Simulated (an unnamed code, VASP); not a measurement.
**One calculation of Sn3As, two programs**

```xyz
4
Lattice="4.6946 0.0000 0.0000 0.0000 4.6946 0.0000 0.0000 0.0000 4.6946" Properties=species:S:1:pos:R:3 pbc="T T T"
Sn    2.3473    0.0000    2.3473
Sn    0.0000    2.3473    2.3473
Sn    2.3473    2.3473    0.0000
As    0.0000    0.0000    0.0000
```

Change from the starting cell: species swapped into the Pt3Pb type (Pm-3m, No. 221).

Alike in both runs: functional PBE; k mesh 10 × 10 × 10; occupations gaussian, width 0.1 eV; no spin polarisation.

The unnamed code relaxed the structure, and its values are those at the end. VASP's run is a single point on that final structure, the one shown.

|  | VASP | unnamed code |
| --- | --- | --- |
| version | VASP 6.6.1 | unnamed code |
| potentials or method | VASP PAW PBE potentials, release 64 (Sn_d, As) | scalar-relativistic, plane waves, PAW |
| plane-wave cutoff (eV) | 520 | 420 |
| valence electrons in the cell | 47 | 57 |

|  | VASP | unnamed code | unnamed code less VASP |
| --- | --- | --- | --- |
| gap on the k mesh at the Fermi level (eV) | none | none | - |
| pressure (GPa) | 0.0 | 0.0 | +0.01 |

A gap of «none» marks a metal or a gap that the smearing closes. VASP's potentials hold 47 valence electrons a cell and the unnamed code's 57, so a difference there can come from the potentials and not from the codes.

Time and hardware:

- unnamed code: 57 s of wall time on 1 thread of an Intel Xeon Platinum 8259CL (Skylake/Cascade Lake), started by `dft run input.yaml --threads 1 --pin off --max-ram 2560MiB --backend cpu --events-out ev --progress --plain --runs-dir out`.

Each run was timed once on a shared host, so it is rough. The unnamed code's time covers its whole relaxation, of 4 steps. The unnamed code was a development build.
